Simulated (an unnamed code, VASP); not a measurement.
# Li2Pd in VASP and in the unnamed code

```
Li Pd
1.0
     4.22670    0.04227    0.04227
    -2.07675    3.63930    0.01547
     0.02732    0.02732    2.73190
Li Pd
2 1
Direct
  0.33333 0.66667 0.50000
  0.66667 0.33333 0.50000
  0.00000 0.00000 0.00000
```

Change from the starting cell: equal xy, yz and zx shear strains of +2 %, crystal datasets.

Alike in both runs: task electric field gradients; functional LDA; k mesh 11 × 11 × 15; occupations fermi-dirac, width 0.08 eV; no spin polarisation.

|  | VASP | unnamed code |
| --- | --- | --- |
| version | VASP 6.6.1 | unnamed code |
| potentials or method | VASP PAW LDA potentials, release 64 (Li_sv, Pd), cutoff 520 eV | all-electron PAW with datasets made for the crystal, scalar-relativistic |

The unnamed code gave:

- rms of the force components (eV/Å): 0.024
- size of Vzz on the site where it differs most (V/Å²): 74.9

**Question.** What did VASP give for the same quantities?

**Answer.** rms of the force components (eV/Å): 0.023; size of Vzz on the site where it differs most (V/Å²): 80.5.

LDA's correlation is that of Perdew and Zunger in VASP and of Perdew and Wang (1992) in the unnamed code. Atom by atom the forces differ by 0.000 eV/Å (rms over components). The unnamed code ran all-electron here, and VASP with PAW potentials. The unnamed code's warnings: printed levels off.

Noted on VASP's run: the cutoff is under 1.25 times that of the potentials, so the pressure is a little rough.

Time and hardware:

- unnamed code: 124 s of wall time on 1 thread of an Arm Neoverse V1, started by `dft run input.yaml --threads 1 --pin off --max-ram 4096MiB --backend cpu --events-out ev --progress --plain --runs-dir out`.

Each run was timed once on a host shared with other jobs, which can slow it. A run may also have computed things that aren't shown. The unnamed code was a development build.
